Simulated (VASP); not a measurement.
# CdS (F-43m) in VASP: a series of runs

Runs on CdS. Level: r2SCAN. Tasks: single point, relaxation of cell and atoms.

All numbers are computed with VASP 6.6.1; they aren't measurements. Logs are shortened: lines on timing, memory, paths and dates and some standing lists are left out, and cuts for length are marked.

**1. The cell of the first run**

Symmetry: F-43m, No. 216, cubic system. The conventional cell has a = 5.879 Å, b = 5.879 Å, c = 5.879 Å, α = 90.00°, β = 90.00°, γ = 90.00°. Within 3.4 Å of Cd (site symmetry -43m) lie 4 S at 2.55 Å. S (site symmetry -43m) has 4 Cd at 2.55 Å within 3.4 Å.

**2. Single point, r2SCAN**

POSCAR reads:

```
CdS
1.0
    0.0000000000      2.9392750276      2.9392750276
    2.9392750276      0.0000000000      2.9392750276
    2.9392750276      2.9392750276      0.0000000000
Cd S
1 1
Direct
    0.0000000000      0.0000000000      0.0000000000
    0.7500000000      0.7500000000      0.7500000000
```

INCAR.step1 reads:

```
SYSTEM = CdS
  PREC = Accurate
  ENCUT = 520
  ISMEAR = -1
  SIGMA = 0.08
  LREAL = .False.
  LASPH = .True.
  NELM = 80
  NBANDS = 16
  GGA = PE
  ALGO = Normal
  EDIFF = 1E-4
  LWAVE = .True.
  LCHARG = .False.
```

INCAR.step2 reads:

```
SYSTEM = CdS
  PREC = Accurate
  ENCUT = 520
  EDIFF = 1E-6
  ISMEAR = -1
  SIGMA = 0.08
  LREAL = .False.
  LASPH = .True.
  NELM = 80
  ALGO = Normal
  ISIF = 2
  LWAVE = .False.
  LCHARG = .True.
  METAGGA = R2SCAN
  LMIXTAU = .True.
  LELF = .True.
  LVHAR = .True.
  NBANDS = 16
  ISTART = 1
```

KPOINTS reads:

```
regular mesh
0
Gamma
  14 14 14
  0 0 0
```

Potentials or basis: VASP PAW PBE potentials, release 64 (Cd, S).

The run is started by

```bash
$ cat potpaw_PBE.64/Cd/POTCAR potpaw_PBE.64/S/POTCAR > POTCAR
$ cp INCAR.step1 INCAR
$ mpirun -np 1 vasp_std > vasp.out
$ cp INCAR.step2 INCAR
$ mpirun -np 1 vasp_std > vasp.out
```

OUTCAR:

```text
SYSTEM = CdS
   PREC = Accurate
   ENCUT = 520
   EDIFF = 1E-6
   ISMEAR = -1
   LREAL = .False.
   LASPH = .True.
   NELM = 80
   ISIF = 2
   METAGGA = R2SCAN
   ISTART = 1

 ion  position               nearest neighbor table
   1  0.000  0.000  0.000-   2 2.55   2 2.55   2 2.55   2 2.55
   2  0.750  0.750  0.750-   1 2.55   1 2.55   1 2.55   1 2.55

  LATTYP: Found a face centered cubic cell.
 ALAT       =     5.8785500552

  Lattice vectors:

 A1 = (   0.0000000000,   2.9392750276,   2.9392750276)
 A2 = (   2.9392750276,   0.0000000000,   2.9392750276)
 A3 = (   2.9392750276,   2.9392750276,   0.0000000000)

Analysis of symmetry for initial positions (statically):
=====================================================================
 Subroutine PRICEL returns:
 Original cell was already a primitive cell.

 Routine SETGRP: Setting up the symmetry group for a
 face centered cubic supercell.

 Subroutine GETGRP returns: Found 24 space group operations
 (whereof 24 operations were pure point group operations)
 out of a pool of 48 trial point group operations.

The static configuration has the point symmetry T_d .

Analysis of symmetry for dynamics (positions and initial velocities):
=====================================================================
 Subroutine PRICEL returns:
 Original cell was already a primitive cell.

 Routine SETGRP: Setting up the symmetry group for a
 face centered cubic supercell.

 Subroutine GETGRP returns: Found 24 space group operations
 (whereof 24 operations were pure point group operations)
 out of a pool of 48 trial point group operations.

The dynamic configuration has the point symmetry T_d .

 Subroutine INISYM returns: Found 24 space group operations
 (whereof 24 operations are pure point group operations),
 and found     1 'primitive' translations

----------------------------------------------------------------------------------------

                                     Primitive cell

  volume of cell :      50.7868

  direct lattice vectors                    reciprocal lattice vectors
     0.000000000  2.939275028  2.939275028    -0.170109975  0.170109975  0.170109975
     2.939275028  0.000000000  2.939275028     0.170109975 -0.170109975  0.170109975
     2.939275028  2.939275028  0.000000000     0.170109975  0.170109975 -0.170109975

[... 79 lines left out ...]
   LSORBIT =      F    spin-orbit coupling
   LASPH  =      T    aspherical Exc in radial PAW
   ENCUT  =  520.0 eV  38.22 Ry    6.18 a.u.   7.73  7.73  7.73*2*pi/ulx,y,z
   NELM   =     80;   NELMIN=  2; NELMDL=  0     # of ELM steps
   EDIFF  = 0.1E-05   stopping-criterion for ELM
   LREAL  =      F    real-space projection
   EDIFFG = 0.1E-04   stopping-criterion for IOM
   NSW    =      0    number of steps for IOM
   IBRION =     -1    ionic relax: 0-MD 1-quasi-New 2-CG
   NFREE  =      0    steps in history (QN), initial steepest desc. (CG)
   ISIF   =      2    stress and relaxation
   ISYM   =      2    0-nonsym 1-usesym 2-fastsym
   POTIM  = 0.5000    time-step for ionic-motion
   TEBEG  =    0.0;   TEEND  =   0.0 temperature during run
   PSTRESS=    0.0 pullay stress
   NELECT =      18.0000    total number of electrons
   NUPDOWN=      -1.0000    fix difference up-down
   EMIN   =  10.00;   EMAX   =-10.00  energy-range for DOS
   EFERMI =   0.00;   METHOD = LEGACY
   ISMEAR =    -1;   SIGMA  =   0.08  broadening in eV -4-tet -1-fermi 0-gaus
   EFERMI_NEDOS =   21; number of points for ismear=-14 and -15
   IALGO  =     38    algorithm
   IMIX   =      4    mixing-type and parameters
     AMIX     =   0.40;   BMIX     =  1.00
     AMIX_MAG =   1.60;   BMIX_MAG =  1.00
  volume/ion in A,a.u.               =      25.39       171.36
  Fermi-wavevector in a.u.,A,eV,Ry     =   1.158552  2.189345 18.262314  1.342242
  Thomas-Fermi vector in A             =   2.295153
   LORBIT       =      0    0 simple, 1 ext, 2 COOP (PROOUT), +10 PAW based schemes
   METAGGA = R2SCAN    functional components
   LHFCALC =     F    Hartree Fock is set to
   AEXX    =    0.0000 exact exchange contribution
   IVDW    =     0    specifies the selected vdW correction
   LEPSILON=     F    determine dielectric tensor
   LRPA    =     F    only Hartree local field effects (RPA)
 non-spin polarized calculation
  energy-cutoff  :      520.00
  volume of cell :       50.79
 maximum number of plane-waves:      1387
   NGX = 15   NGY = 15   NGZ = 15

 number of electron      18.0000005 magnetization

 Free energy of the ion-electron system (eV)
  ---------------------------------------------------
  ext. energy  EPLUGINS =         0.00000000
  ---------------------------------------------------
  free energy    TOTEN  =       -29.68615351 eV

  energy without entropy =      -29.68615293  energy(sigma->0) =      -29.68615322

 E-fermi :   1.7603     XC(G=0):  -9.6188

 val. band max:        0.8517256463   @ k =   0.0000   0.0000   0.0000
 cond. band min:       2.3899834782   @ k =   0.0000   0.0000   0.0000
 fundamental gap:      1.5382578319
 Fermi energy:         1.7602544459

 k-point     1 :       0.0000    0.0000    0.0000
  band No.  band energies     occupation
      1     -11.8792      2.00000
      2      -7.0337      2.00000
      3      -7.0337      2.00000
      4      -7.0337      2.00000
      5      -6.5533      2.00000
      6      -6.5533      2.00000
[... 433 lines left out ...]
      3      -6.9154      2.00000
      4      -6.7856      2.00000
      5      -6.5630      2.00000
      6      -6.5226      2.00000
[... 8 lines left out ...]
     15      12.9676      0.00000
     16      14.0685      0.00000

 [... further k-points ...]

------------------------ aborting loop because EDIFF is reached ----------------------------------------

  FORCE on cell =-STRESS in cart. coord.  units (eV):
  Direction    XX          YY          ZZ          XY          YZ          ZX
  --------------------------------------------------------------------------------------
  -------------------------------------------------------------------------------------
  Total        0.0891313      0.0891313      0.0891313     -0.0000000     -0.0000000      0.0000000
  in kB        2.8118367      2.8118367      2.8118367     -0.0000000     -0.0000000      0.0000000
  external PRESSURE =       2.8118367 kB  Pullay stress =       0.0000000 kB

 VOLUME and BASIS-vectors are now :
 -----------------------------------------------------------------------------
  energy-cutoff  :      520.00
  volume of cell :       50.79
      direct lattice vectors                 reciprocal lattice vectors
     0.000000000  2.939275028  2.939275028    -0.170109975  0.170109975  0.170109975
     2.939275028  0.000000000  2.939275028     0.170109975 -0.170109975  0.170109975
     2.939275028  2.939275028  0.000000000     0.170109975  0.170109975 -0.170109975

 POSITION                                       TOTAL-FORCE (eV/Angst)
 -----------------------------------------------------------------------------------
      0.00000      0.00000      0.00000        -0.000000      0.000000     -0.000000
      4.40891      4.40891      4.40891         0.000000     -0.000000      0.000000
 -----------------------------------------------------------------------------------
    total drift:                                0.000004      0.000004      0.000004

  FREE ENERGIE OF THE ION-ELECTRON SYSTEM (eV)
  ---------------------------------------------------
  free  energy   TOTEN  =       -29.6861535104 eV

  energy  without entropy=      -29.6861529298  energy(sigma->0) =      -29.68615322
```

OSZICAR.step1:

```text
N       E                     dE             d eps       ncg     rms          rms(c)
DAV:   1     0.110534799539E+03    0.11053E+03   -0.90144E+03  3368   0.102E+03
DAV:   2    -0.233573575655E+01   -0.11287E+03   -0.10629E+03  4064   0.255E+02
DAV:   3    -0.665969081928E+01   -0.43240E+01   -0.43158E+01  4168   0.520E+01
DAV:   4    -0.668696120327E+01   -0.27270E-01   -0.27268E-01  4160   0.402E+00
DAV:   5    -0.668733603961E+01   -0.37484E-03   -0.37483E-03  4168   0.448E-01    0.772E+00
DAV:   6    -0.615774591921E+01    0.52959E+00   -0.84858E-01  5088   0.114E+01    0.626E+00
DAV:   7    -0.613920436469E+01    0.18542E-01   -0.19056E-01  4320   0.299E+00    0.308E+00
DAV:   8    -0.613946370832E+01   -0.25934E-03   -0.17094E-02  3952   0.164E+00    0.290E-01
DAV:   9    -0.613940377451E+01    0.59934E-04   -0.19587E-03  4152   0.641E-01    0.591E-02
DAV:  10    -0.613953650410E+01   -0.13273E-03   -0.24055E-04  4240   0.152E-01    0.688E-02
DAV:  11    -0.613962156749E+01   -0.85063E-04   -0.13764E-04  3904   0.906E-02
   1 F= -.61396216E+01 E0= -.61396182E+01  d E =-.667292E-05
```

Run time: 92 s. Hardware: 1 thread of Intel Xeon 6975P-C (Granite Rapids), shared host; peak memory 0.24 GiB.

Results:

```
Free energy            : -29.6862 eV
Pressure               : 0.3 GPa
Band gap on the k mesh : 1.54 eV
```

Levels at points of the mesh, in eV from the valence-band top:
| k point | band 5 | band 6 | band 7 | band 8 | band 9 | band 10 | band 11 | band 12 | band 13 | band 14 |
| --- | --- | --- | --- | --- | --- | --- | --- | --- | --- | --- |
| (0.00, 0.00, 0.00) | -7.41 | -7.41 | 0.00 | 0.00 | 0.00 | 1.54 | 7.08 | 7.08 | 7.08 | 11.82 |
| (0.50, 0.00, 0.00) | -7.37 | -7.04 | -4.32 | -0.73 | -0.73 | 3.44 | 7.48 | 7.48 | 7.83 | 11.49 |
| (0.50, 0.50, 0.00) | -7.32 | -6.97 | -3.87 | -1.84 | -1.84 | 3.88 | 4.73 | 9.69 | 11.40 | 11.40 |

Caveat: the PAW data sets were made with another functional, which shifts forces and pressure a little.

**3. Relaxation of cell and atoms, r2SCAN**

This run uses another cell than the first one, of 24.81 Å³/atom.

POSCAR reads:

```
CdS
1.0
    0.0000000000      2.9165000000      2.9165000000
    2.9165000000      0.0000000000      2.9165000000
    2.9165000000      2.9165000000      0.0000000000
Cd S
1 1
Direct
    0.0000000000      0.0000000000      0.0000000000
    0.7500000000      0.7500000000      0.7500000000
```

INCAR.step1 reads:

```
SYSTEM = CdS
  PREC = Accurate
  ENCUT = 600
  ISMEAR = -1
  SIGMA = 0.08
  LREAL = .False.
  LASPH = .True.
  NELM = 60
  GGA = PE
  ALGO = Normal
  EDIFF = 1E-4
  LWAVE = .True.
  LCHARG = .False.
```

INCAR.step2 reads:

```
SYSTEM = CdS
  PREC = Accurate
  ENCUT = 600
  EDIFF = 1E-6
  ISMEAR = -1
  SIGMA = 0.08
  LREAL = .False.
  LASPH = .True.
  NELM = 60
  ALGO = Normal
  ISIF = 3
  LWAVE = .False.
  LCHARG = .False.
  METAGGA = R2SCAN
  LMIXTAU = .True.
  IBRION = 2
  NSW = 100
  EDIFFG = -0.002
  ISTART = 1
```

KPOINTS is that of step 2.

Potentials or basis: VASP PAW PBE potentials, release 64 (Cd, S).

The run is started by

```bash
$ cat potpaw_PBE.64/Cd/POTCAR potpaw_PBE.64/S/POTCAR > POTCAR
$ cp INCAR.step1 INCAR
$ mpirun -np 1 vasp_std > vasp.out
$ cp INCAR.step2 INCAR
$ mpirun -np 1 vasp_std > vasp.out
```

It took 5.4 min on 1 thread of Intel Xeon 6975P-C (Granite Rapids), shared host; peak memory 0.29 GiB.

It converged, with:

```yaml
Free_energy: -29.6860 eV
Relaxed_volume: 25.49 Å³/atom
Relaxed_cell: a = 4.162 Å, b = 4.162 Å, c = 4.162 Å, α = 60.00°, β = 60.00°, γ = 60.00°
Space_group_after_relaxing_to_0.1_Å: F-43m (No. 216)
Energy_gained_by_relaxing: 3.7 meV/atom
Ionic_steps: 3
Pressure_after_relaxing: 0.0 GPa
Band_gap_on_the_k_mesh: 1.53 eV
```

Step by step:
```csv
step,energy change (eV),largest force (eV/Å),pressure (GPa),volume (Å³)
1,0.0000,0.0000,1.76,49.62
2,-0.0060,0.0000,-0.70,51.60
3,-0.0073,0.0000,0.00,50.99
```

Final structure:
```cif
data_structure
_symmetry_space_group_name_H-M 'P 1'
_symmetry_Int_Tables_number 1
_cell_length_a 4.1622
_cell_length_b 4.1622
_cell_length_c 4.1622
_cell_angle_alpha 60.000
_cell_angle_beta 60.000
_cell_angle_gamma 60.000
_cell_volume 50.99
loop_
_atom_site_label
_atom_site_type_symbol
_atom_site_fract_x
_atom_site_fract_y
_atom_site_fract_z
_atom_site_occupancy
Cd1 Cd 0.00000 0.00000 0.00000 1
S1 S 0.75000 0.75000 0.75000 1
```

Levels at points of the mesh, in eV from the valence-band top:
```csv
k point,band 6,band 7,band 8,band 9,band 10,band 11,band 12,band 13
"(0.00, 0.00, 0.00)",-7.40,0.00,0.00,0.00,1.53,7.08,7.08,7.08
"(0.50, 0.00, 0.00)",-7.04,-4.30,-0.73,-0.73,3.43,7.48,7.48,7.81
"(0.50, 0.50, 0.00)",-6.97,-3.86,-1.83,-1.83,3.88,4.72,9.67,11.38
```

Caveat: the PAW data sets were made with another functional, which shifts forces and pressure a little.
